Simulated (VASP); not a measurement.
# MoSeS in VASP: single point with PBEsol+D4

Aim: the single point of MoSeS with PBEsol+D4.

Everything below comes from runs of VASP 6.6.1. Logs are shortened: lines on timing, memory, paths and dates and some standing lists are left out, and cuts for length are marked.

## Step 1: The cell of the first run

The cell holds a slab with vacuum, 3 atoms: a = 3.185 Å, b = 3.185 Å, c = 21.400 Å, α = 90.00°, β = 90.00°, γ = 120.00°.

## Step 2: Single point, PBEsol+D4

INCAR reads:

```
SYSTEM = MoSeS
PREC = Accurate ; ENCUT = 400
EDIFF = 1E-6 ; ISMEAR = 0
SIGMA = 0.04 ; LREAL = .False.
LASPH = .True. ; NELM = 120
ALGO = Normal ; ISIF = 2
LWAVE = .False. ; LCHARG = .False.
LDIPOL = .True. ; IDIPOL = 3
DIPOL = 0.5 0.5 0.424 ; GGA = PS
IVDW = 13 ; NBANDS = 20
GGA_COMPAT = .False. ; NELMDL = -8
```

KPOINTS reads:

```
Automatic mesh
0
Gamma
  12 12 1
  0 0 0
```

POSCAR reads:

```
MoSeS
1.0
    3.1854259823      0.0000000000      0.0000000000
   -1.5927129912      2.7586598226      0.0000000000
    0.0000000000      0.0000000000     21.4000000000
S Mo Se
1 1 1
Direct
    0.6666666667      0.3333333333      0.3497922719
    0.3333333333      0.6666666667      0.4212149238
    0.6666666667      0.3333333333      0.5007592811
```

Potentials or basis: VASP PAW PBE potentials, release 64 (S, Mo_sv, Se).

The run is started by

```bash
$ cat potpaw_PBE.64/S/POTCAR potpaw_PBE.64/Mo_sv/POTCAR potpaw_PBE.64/Se/POTCAR > POTCAR
$ mpirun -np 1 vasp_std > vasp.out
```

OUTCAR:

```text
SYSTEM = MoSeS
   PREC = Accurate
   ENCUT = 400
   EDIFF = 1E-6
   ISMEAR = 0
   LREAL = .False.
   LASPH = .True.
   NELM = 120
   ISIF = 2
   GGA = PS
   IVDW = 13
   NELMDL = -8

 ion  position               nearest neighbor table
   1  0.667  0.333  0.350-   2 2.39   2 2.39   2 2.39
   2  0.333  0.667  0.421-   1 2.39   1 2.39   1 2.39   3 2.51   3 2.51   3 2.51
   3  0.667  0.333  0.501-   2 2.51   2 2.51   2 2.51

  LATTYP: Found a hexagonal cell.
 ALAT       =     3.1854259823
 C/A-ratio  =     6.7180967691

  Lattice vectors:

 A1 = (   3.1854259823,   0.0000000000,   0.0000000000)
 A2 = (  -1.5927129912,   2.7586598226,   0.0000000000)
 A3 = (   0.0000000000,   0.0000000000,  21.4000000000)

Analysis of symmetry for initial positions (statically):
=====================================================================
 Subroutine PRICEL returns:
 Original cell was already a primitive cell.

 Routine SETGRP: Setting up the symmetry group for a
 hexagonal supercell.

 Subroutine GETGRP returns: Found  6 space group operations
 (whereof  6 operations were pure point group operations)
 out of a pool of 24 trial point group operations.

The static configuration has the point symmetry C_3v.

Analysis of symmetry for dynamics (positions and initial velocities):
=====================================================================
 Subroutine PRICEL returns:
 Original cell was already a primitive cell.

 Routine SETGRP: Setting up the symmetry group for a
 hexagonal supercell.

 Subroutine GETGRP returns: Found  6 space group operations
 (whereof  6 operations were pure point group operations)
 out of a pool of 24 trial point group operations.

The dynamic configuration has the point symmetry C_3v.

 Subroutine INISYM returns: Found  6 space group operations
 (whereof  6 operations are pure point group operations),
 and found     1 'primitive' translations

----------------------------------------------------------------------------------------

                                     Primitive cell

  volume of cell :     188.0526

  direct lattice vectors                    reciprocal lattice vectors
     3.185425982  0.000000000  0.000000000     0.313929756  0.181247429  0.000000000
    -1.592712991  2.758659823  0.000000000     0.000000000  0.362494858  0.000000000
     0.000000000  0.000000000 21.400000000     0.000000000  0.000000000  0.046728972

  length of vectors
     3.185425982  3.185425982 21.400000000     0.362494858  0.362494858  0.046728972

  position of ions in fractional coordinates (direct lattice)
     0.666666667  0.333333333  0.349792272
[... 74 lines left out ...]
   EDIFF  = 0.1E-05   stopping-criterion for ELM
   LREAL  =      F    real-space projection
[... 7 lines left out ...]
   TEBEG  =    0.0;   TEEND  =   0.0 temperature during run
   PSTRESS=    0.0 pullay stress
   NELECT =      26.0000    total number of electrons
   NUPDOWN=      -1.0000    fix difference up-down
   EMIN   =  10.00;   EMAX   =-10.00  energy-range for DOS
   EFERMI =   0.00;   METHOD = LEGACY
   ISMEAR =     0;   SIGMA  =   0.04  broadening in eV -4-tet -1-fermi 0-gaus
   EFERMI_NEDOS =   21; number of points for ismear=-14 and -15
   IALGO  =     38    algorithm
   IMIX   =      4    mixing-type and parameters
     AMIX     =   0.40;   BMIX     =  1.00
     AMIX_MAG =   1.60;   BMIX_MAG =  1.00
  volume/ion in A,a.u.               =      62.68       423.01
  Fermi-wavevector in a.u.,A,eV,Ry     =   0.846524  1.599699  9.749983  0.716604
  Thomas-Fermi vector in A             =   1.961885
   LORBIT       =      0    0 simple, 1 ext, 2 COOP (PROOUT), +10 PAW based schemes
   GGA     = PS    functional components
   LHFCALC =     F    Hartree Fock is set to
   AEXX    =    0.0000 exact exchange contribution
   IVDW    =    13    specifies the selected vdW correction
   LEPSILON=     F    determine dielectric tensor
   LRPA    =     F    only Hartree local field effects (RPA)
 non-spin polarized calculation
 Gauss-broadening in eV      SIGMA  =   0.04
  energy-cutoff  :      400.00
  volume of cell :      188.05
 maximum number of plane-waves:      3453
 NGX is ok and might be reduce to    24
   NGX = 11   NGY = 11   NGZ = 69

 number of electron      26.0000003 magnetization

 dipolmoment           0.000000      0.000000     -0.034429 electrons x Angstroem

 Free energy of the ion-electron system (eV)
  ---------------------------------------------------
  ext. energy  EPLUGINS =         0.00000000
  ---------------------------------------------------
  free energy    TOTEN  =       -22.47676798 eV

  energy without entropy =      -22.47676798  energy(sigma->0) =      -22.47676798

 E-fermi :  -1.8535     XC(G=0):  -3.7393

 val. band max:       -2.0305413761   @ k =   0.3333   0.3333   0.0000
 cond. band min:      -0.2983384263   @ k =   0.1667   0.1667   0.0000
 fundamental gap:      1.7322029497
 Fermi energy:        -1.8534763891

 k-point     1 :       0.0000    0.0000    0.0000
  band No.  band energies     occupation
      1     -62.6740      2.00000
      2     -36.9058      2.00000
      3     -36.6421      2.00000
      4     -36.6421      2.00000
      5     -16.4626      2.00000
      6     -15.0873      2.00000
[... 426 lines left out ...]
     19       5.1510      0.00000
     20       7.4294      0.00000

------------------------ aborting loop because EDIFF is reached ----------------------------------------

 vacuum level on the upper side and lower side of the slab       (xc-potential included)        -0.549         0.145

  DFT-D4 for vdW energy calculation

  Edisp (eV):   -0.54180

  FORCE on cell =-STRESS in cart. coord.  units (eV):
  Direction    XX          YY          ZZ          XY          YZ          ZX
  --------------------------------------------------------------------------------------
  -------------------------------------------------------------------------------------
  Total      -0.05284    -0.05284    -0.06295     0.00000     0.00000     0.00000
  in kB      -0.45019    -0.45019    -0.53630     0.00000     0.00000     0.00000
  external pressure =       -0.48 kB  Pullay stress =        0.00 kB

 VOLUME and BASIS-vectors are now :
 -----------------------------------------------------------------------------
  energy-cutoff  :      400.00
  volume of cell :      188.05
      direct lattice vectors                 reciprocal lattice vectors
     3.185425982  0.000000000  0.000000000     0.313929756  0.181247429  0.000000000
    -1.592712991  2.758659823  0.000000000     0.000000000  0.362494858  0.000000000
     0.000000000  0.000000000 21.400000000     0.000000000  0.000000000  0.046728972

 POSITION                                       TOTAL-FORCE (eV/Angst)
 -----------------------------------------------------------------------------------
      1.59271      0.91955      7.48555        -0.000000      0.000000      0.005504
     -0.00000      1.83911      9.01400         0.000000     -0.000000     -0.036860
      1.59271      0.91955     10.71625         0.000000     -0.000000      0.031356
 -----------------------------------------------------------------------------------
    total drift:                                0.000000     -0.000000      0.000547

  FREE ENERGIE OF THE ION-ELECTRON SYSTEM (eV)
  ---------------------------------------------------
  free  energy   TOTEN  =       -23.0185655344 eV

  energy  without entropy=      -23.0185655344  energy(sigma->0) =      -23.01856553

 vacuum level on the upper side and lower side of the slab         3.077         3.785
```

OSZICAR:

```text
N       E                     dE             d eps       ncg     rms          rms(c)
DAV:   1     0.124823659901E+03    0.12482E+03   -0.12297E+04  1040   0.841E+02
DAV:   2    -0.148042354088E+02   -0.13963E+03   -0.13654E+03  1048   0.204E+02
DAV:   3    -0.236105961640E+02   -0.88064E+01   -0.87393E+01  1004   0.465E+01
[... 17 lines left out ...]
DAV:  21    -0.224767317330E+02   -0.10337E-04   -0.14071E-07   676   0.235E-03    0.220E-03
DAV:  22    -0.224767623641E+02   -0.30631E-04   -0.83753E-07   780   0.339E-03    0.113E-03
DAV:  23    -0.224767649696E+02   -0.26055E-05   -0.34254E-08   660   0.863E-04    0.122E-03
DAV:  24    -0.224767679141E+02   -0.29445E-05   -0.10647E-07   652   0.107E-03    0.405E-04
DAV:  25    -0.224767679808E+02   -0.66693E-07   -0.46692E-09   568   0.319E-04
   1 F= -.23018566E+02 E0= -.23018566E+02  d E =-.968611E-12
```

stdout:

```text
POSCAR found type information on POSCAR S MoSe
 POSCAR found :  3 types and       3 ions
 scaLAPACK will be used
 -----------------------------------------------------------------------------
|                                                                             |
|                                                                             |
|     You enforced a specific xc type in the INCAR file but a different       |
|     I HOPE YOU KNOW WHAT YOU ARE DOING!                                     |
|                                                                             |
 -----------------------------------------------------------------------------

 LDA part: xc-table for (Slater+PW92), standard interpolation
 POSCAR, INCAR and KPOINTS ok, starting setup
 FFT: planning ... GRIDC
 FFT: planning ... GRID_SOFT
 FFT: planning ... GRID
 WAVECAR not read
 entering main loop
```

It took 1.8 min on 1 thread of AMD EPYC (Zen 3), shared host; peak memory 0.24 GiB.

What came out:

| Quantity | Value |
| --- | --- |
| Free energy | -23.0186 eV |
| Largest force | 0.037 eV/Å |
| Band gap on the k mesh | 1.73 eV (least direct gap 1.77 eV) |
| Dispersion energy per atom | -0.181 eV |

Forces on the atoms (eV/Å):
```
S    0.000  0.000  0.006
Mo   0.000  0.000 -0.037
Se   0.000  0.000  0.031
```

Caveat: the PAW data sets were made with another functional, which shifts forces and pressure a little.
